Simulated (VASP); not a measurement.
# H4NF (P6_3mc) in VASP: a series of runs, part 2 of 2

VASP 6.6.1.

### 4 Single point, r2SCAN

This run uses another cell than the first one, of 9.94 Å³/atom, 1.043 times its volume.

POSCAR reads:

```
H4NF
1.0
    4.3992265504     -0.0000000029      0.0000000000
   -2.1996132727      3.8098419511      0.0000000000
    0.0000000000      0.0000000000      7.1165388800
H N F
8 2 2
Direct
    0.3333333333      0.6666666667      0.2282363183
    0.6666666667      0.3333333333      0.7282363183
    0.4621405409      0.5378594591      0.4229098070
    0.9242810817      0.4621405409      0.9229098070
    0.4621405409      0.9242810817      0.4229098070
    0.5378594591      0.4621405409      0.9229098070
    0.0757189183      0.5378594591      0.4229098070
    0.5378594591      0.0757189183      0.9229098070
    0.3333333333      0.6666666667      0.3744372708
    0.6666666667      0.3333333333      0.8744372708
    0.3333333333      0.6666666667     -0.0029029900
    0.6666666667      0.3333333333      0.4970970100
```

INCAR.step1 reads:

```
PREC = Accurate
ENCUT = 520
ISMEAR = -1
SIGMA = 0.02
LREAL = False
LASPH = True
NELM = 60
NBANDS = 28
GGA = PE
ALGO = Normal
EDIFF = 1E-4
LWAVE = True
LCHARG = False
```

INCAR.step2 reads:

```
PREC = Accurate
ENCUT = 520
EDIFF = 1E-6
ISMEAR = -1
SIGMA = 0.02
LREAL = False
LASPH = True
NELM = 60
ALGO = Normal
ISIF = 2
LWAVE = False
LCHARG = False
METAGGA = R2SCAN
LMIXTAU = True
NBANDS = 28
ISTART = 1
```

KPOINTS reads:

```
Automatic mesh
0
Gamma
  6 6 4
```

The run is started by

```sh
> cat potpaw_PBE.64/H/POTCAR potpaw_PBE.64/N/POTCAR potpaw_PBE.64/F/POTCAR > POTCAR
> cp INCAR.step1 INCAR
> mpirun -np 1 vasp_std > vasp.out
> cp INCAR.step2 INCAR
> mpirun -np 1 vasp_std > vasp.out
```

It took 3.6 min on 1 thread of AMD EPYC 9R45 (Zen 5), shared host; peak memory 0.26 GiB.

It converged, with:

```yaml
Free_energy: -63.4107 eV
Pressure: 0.4 GPa
Largest_force: 0.051 eV/Å
Band_gap_on_the_k_mesh: 6.62 eV, indirect (least direct gap 6.89 eV)
```

Forces on the atoms (eV/Å):
```
H    0.000  0.000 -0.051
H    0.000  0.000 -0.051
H    0.041 -0.024  0.016
H    0.041  0.024  0.016
H    0.000  0.048  0.016
H   -0.041  0.024  0.016
H   -0.041 -0.024  0.016
H    0.000 -0.048  0.016
N    0.000  0.000  0.002
N    0.000  0.000  0.002
F    0.000  0.000 -0.001
F    0.000  0.000 -0.001
```

Levels at points of the mesh, in eV from the valence-band top:
```csv
k point,band 14,band 15,band 16,band 17,band 18,band 19
"(0.00, 0.00, 0.00)",-0.46,-0.27,-0.27,6.62,9.32,10.16
"(0.50, 0.00, 0.00)",-0.27,-0.07,-0.03,9.07,9.64,10.12
"(0.00, 0.00, 0.50)",-0.37,-0.37,-0.37,7.63,7.63,12.21
"(0.50, 0.00, 0.50)",-0.17,-0.16,-0.16,9.43,9.43,10.56
```

Caveat: the PAW data sets were made with another functional, which shifts forces and pressure a little. A k mesh can miss the band edges.

### 5 Single point, r2SCAN

This run uses another cell than the first one, of 10.14 Å³/atom, 1.064 times its volume.

POSCAR reads:

```
H4NF
1.0
    4.4289519531      0.0000000000      0.0000000000
   -2.2144759766      3.8355849036      0.0000000000
    0.0000000000      0.0000000000      7.1646250621
H N F
8 2 2
Direct
    0.3333333333      0.6666666667      0.2291312709
    0.6666666667      0.3333333333      0.7291312709
    0.4613533596      0.5386466404      0.4225856250
    0.9227067192      0.4613533596      0.9225856250
    0.4613533596      0.9227067192      0.4225856250
    0.5386466404      0.4613533596      0.9225856250
    0.0772932808      0.5386466404      0.4225856250
    0.5386466404      0.0772932808      0.9225856250
    0.3333333333      0.6666666667      0.3744259877
    0.6666666667      0.3333333333      0.8744259877
    0.3333333333      0.6666666667     -0.0028141337
    0.6666666667      0.3333333333      0.4971858663
```

INCAR.step1 reads:

```
PREC = Accurate ; ENCUT = 520
ISMEAR = -1 ; SIGMA = 0.02
LREAL = F ; LASPH = T
NELM = 100 ; NBANDS = 28
GGA = PE ; ALGO = Normal
EDIFF = 1E-4 ; LWAVE = T
LCHARG = F
```

INCAR.step2 reads:

```
PREC = Accurate ; ENCUT = 520
EDIFF = 1E-7 ; ISMEAR = -1
SIGMA = 0.02 ; LREAL = F
LASPH = T ; NELM = 100
ALGO = Normal ; ISIF = 2
LWAVE = F ; LCHARG = F
METAGGA = R2SCAN ; LMIXTAU = T
NBANDS = 28 ; ISTART = 1
```

KPOINTS is that of step 4.

The run is started by

```sh
> cat potpaw_PBE.64/H/POTCAR potpaw_PBE.64/N/POTCAR potpaw_PBE.64/F/POTCAR > POTCAR
> cp INCAR.step1 INCAR
> mpirun -np 1 vasp_std > vasp.out
> cp INCAR.step2 INCAR
> mpirun -np 1 vasp_std > vasp.out
```

Wall time 3.7 min (1 thread of AMD EPYC 9R45 (Zen 5), shared host); peak memory 0.26 GiB.

It converged, with:

* Free energy: -63.4147 eV
* Pressure: -0.2 GPa
* Largest force: 0.053 eV/Å
* Band gap on the k mesh: 6.56 eV, indirect (least direct gap 6.82 eV)

Forces on the atoms (eV/Å):
```
H    0.000  0.000 -0.053
H    0.000  0.000 -0.053
H    0.039 -0.023  0.017
H    0.039  0.023  0.017
H    0.000  0.045  0.017
H   -0.039  0.023  0.017
H   -0.039 -0.023  0.017
H    0.000 -0.045  0.017
N    0.000  0.000  0.002
N    0.000  0.000  0.002
F    0.000  0.000 -0.002
F    0.000  0.000 -0.002
```

Levels at points of the mesh, in eV from the valence-band top:
```csv
k point,band 14,band 15,band 16,band 17,band 18,band 19
"(0.00, 0.00, 0.00)",-0.43,-0.25,-0.25,6.56,9.26,10.05
"(0.50, 0.00, 0.00)",-0.25,-0.06,-0.02,9.02,9.55,10.06
"(0.00, 0.00, 0.50)",-0.35,-0.35,-0.35,7.56,7.56,12.11
"(0.50, 0.00, 0.50)",-0.16,-0.15,-0.15,9.38,9.38,10.46
```

Caveat: the PAW data sets were made with another functional, which shifts forces and pressure a little. A k mesh can miss the band edges.

### 6 Single point, r2SCAN

This run uses another cell than the first one, of 10.14 Å³/atom, 1.064 times its volume.

POSCAR reads:

```
H4NF
1.0
    4.4289519500      0.0000000000      0.0000000000
   -2.2144759800      3.8355849000      0.0000000000
    0.0000000000      0.0000000000      7.1646250600
H N F
8 2 2
Direct
    0.3333333300      0.6666666700      0.2291312700
    0.6666666700      0.3333333300      0.7291312700
    0.4613533600      0.5386466400      0.4225856300
    0.9227067200      0.4613533600      0.9225856300
    0.4613533600      0.9227067200      0.4225856300
    0.5386466400      0.4613533600      0.9225856300
    0.0772932800      0.5386466400      0.4225856300
    0.5386466400      0.0772932800      0.9225856300
    0.3333333300      0.6666666700      0.3744259900
    0.6666666700      0.3333333300      0.8744259900
    0.3333333300      0.6666666700     -0.0028141300
    0.6666666700      0.3333333300      0.4971858700
```

INCAR.step1 reads:

```
PREC = Accurate
ENCUT = 520
ISMEAR = -1
SIGMA = 0.02
LREAL = False
LASPH = True
NELM = 100
NBANDS = 28
GGA = PE
ALGO = Normal
EDIFF = 1E-4
LWAVE = True
LCHARG = False
```

INCAR.step2 reads:

```
PREC = Accurate
ENCUT = 520
EDIFF = 1E-7
ISMEAR = -1
SIGMA = 0.02
LREAL = False
LASPH = True
NELM = 100
ALGO = Normal
ISIF = 2
LWAVE = False
LCHARG = True
METAGGA = R2SCAN
LMIXTAU = True
LELF = True
LVHAR = True
NBANDS = 28
ISTART = 1
```

KPOINTS reads:

```
regular mesh
0
Gamma
  6 6 4
```

Potentials or basis: VASP PAW PBE potentials, release 64 (H, N, F).

The run is started by

```sh
> cat potpaw_PBE.64/H/POTCAR potpaw_PBE.64/N/POTCAR potpaw_PBE.64/F/POTCAR > POTCAR
> cp INCAR.step1 INCAR
> mpirun -np 1 vasp_std > vasp.out
> cp INCAR.step2 INCAR
> mpirun -np 1 vasp_std > vasp.out
```

OUTCAR:

```text
PREC = Accurate
   ENCUT = 520
   EDIFF = 1E-7
   ISMEAR = -1
   LREAL = False
   LASPH = True
   NELM = 100
   ISIF = 2
   METAGGA = R2SCAN
   ISTART = 1

 ion  position               nearest neighbor table
   1  0.333  0.667  0.229-   9 1.04
   2  0.667  0.333  0.729-  10 1.04
   3  0.461  0.539  0.423-   9 1.04
   4  0.923  0.461  0.923-  10 1.04
   5  0.461  0.923  0.423-   9 1.04
   6  0.539  0.461  0.923-  10 1.04
   7  0.077  0.539  0.423-   9 1.04
   8  0.539  0.077  0.923-  10 1.04
[... 874 lines left out ...]

 VOLUME and BASIS-vectors are now :
 -----------------------------------------------------------------------------
  energy-cutoff  :      520.00
  volume of cell :      121.71
      direct lattice vectors                 reciprocal lattice vectors
     4.428951950  0.000000000  0.000000000     0.225787051  0.130358215  0.000000000
    -2.214475980  3.835584900  0.000000000     0.000000000  0.260716429  0.000000000
     0.000000000  0.000000000  7.164625060     0.000000000  0.000000000  0.139574645

 POSITION                                       TOTAL-FORCE (eV/Angst)
 -----------------------------------------------------------------------------------
     -0.00000      2.55706      1.64164         0.000000     -0.000000     -0.052824
      2.21448      1.27853      5.22395         0.000000     -0.000000     -0.052824
      0.85049      2.06602      3.02767         0.039223     -0.022645      0.017449
      3.06497      1.76956      6.60998         0.039223      0.022645      0.017449
     -0.00000      3.53912      3.02767        -0.000000      0.045291      0.017449
      1.36398      1.76956      6.60998        -0.039223      0.022645      0.017449
     -0.85049      2.06602      3.02767        -0.039223     -0.022645      0.017449
      2.21448      0.29646      6.60998         0.000000     -0.045291      0.017449
     -0.00000      2.55706      2.68262         0.000000     -0.000000      0.002330
      2.21448      1.27853      6.26493         0.000000     -0.000000      0.002330
     -0.00000      2.55706      7.14446         0.000000     -0.000000     -0.001852
      2.21448      1.27853      3.56215         0.000000     -0.000000     -0.001852
 -----------------------------------------------------------------------------------
    total drift:                                0.000014     -0.000008     -0.004069

  FREE ENERGIE OF THE ION-ELECTRON SYSTEM (eV)
  ---------------------------------------------------
  free  energy   TOTEN  =       -63.4147368055 eV

  energy  without entropy=      -63.4147368055  energy(sigma->0) =      -63.41473681
```

OUTCAR.step1:

```text
PREC = Accurate
   ENCUT = 520
   ISMEAR = -1
   LREAL = False
   LASPH = True
   NELM = 100
[... 907 lines left out ...]
      2.21448      1.27853      6.26493         0.000000     -0.000000      0.002611
     -0.00000      2.55706      7.14446         0.000000     -0.000000     -0.000143
      2.21448      1.27853      3.56215         0.000000     -0.000000     -0.000143
 -----------------------------------------------------------------------------------
    total drift:                                0.000014     -0.000008      0.000323

  FREE ENERGIE OF THE ION-ELECTRON SYSTEM (eV)
  ---------------------------------------------------
  free  energy   TOTEN  =       -58.6084911002 eV

  energy  without entropy=      -58.6084911002  energy(sigma->0) =      -58.60849110
```

Wall time 3.8 min (1 thread of AMD EPYC 9R45 (Zen 5), shared host); peak memory 0.26 GiB.

Results:

* Free energy: -63.4147 eV
* Pressure: -0.2 GPa
* Largest force: 0.053 eV/Å
* Band gap on the k mesh: 6.56 eV, indirect (least direct gap 6.82 eV)

Forces in eV/Å, atoms in the order of the input:
```
H    0.000  0.000 -0.053
H    0.000  0.000 -0.053
H    0.039 -0.023  0.017
H    0.039  0.023  0.017
H    0.000  0.045  0.017
H   -0.039  0.023  0.017
H   -0.039 -0.023  0.017
H    0.000 -0.045  0.017
N    0.000  0.000  0.002
N    0.000  0.000  0.002
F    0.000  0.000 -0.002
F    0.000  0.000 -0.002
```

Levels at points of the mesh, in eV from the valence-band top:
```csv
k point,band 13,band 14,band 15,band 16,band 17,band 18,band 19,band 20
"(0.00, 0.00, 0.00)",-0.44,-0.43,-0.25,-0.25,6.56,9.26,10.05,13.28
"(0.50, 0.00, 0.00)",-0.26,-0.25,-0.06,-0.02,9.02,9.55,10.06,10.77
"(0.00, 0.00, 0.50)",-0.35,-0.35,-0.35,-0.35,7.56,7.56,12.11,12.11
"(0.50, 0.00, 0.50)",-0.16,-0.16,-0.15,-0.15,9.38,9.38,10.46,10.46
```

Caveat: the PAW data sets were made with another functional, which shifts forces and pressure a little. A k mesh can miss the band edges.

### 7 The runs side by side

```tsv
cell	gap on the mesh (eV)	pressure (GPa)	largest force (eV/Å)
a = 4.339, b = 4.339, c = 7.018 Å, angles 90.0, 90.0, 120.0°, 12 atoms	6.73	2.0	0.05
a = 4.369, b = 4.369, c = 7.068 Å, angles 90.0, 90.0, 120.0°, 12 atoms	6.67	1.2	0.05
a = 4.399, b = 4.399, c = 7.117 Å, angles 90.0, 90.0, 120.0°, 12 atoms	6.62	0.4	0.05
a = 4.429, b = 4.429, c = 7.165 Å, angles 90.0, 90.0, 120.0°, 12 atoms	6.56	-0.2	0.05
```

Alike in all rows: task single point; level r2SCAN; potentials or basis VASP PAW PBE potentials, release 64 (H, N, F); no spin polarisation; k mesh 6 × 6 × 4; cutoff (eV) 520; smearing fermi-dirac 0.02 eV.

Caveats: the PAW data sets were made with another functional, which shifts forces and pressure a little.

Absolute energies hang on the potentials; compare differences alone.
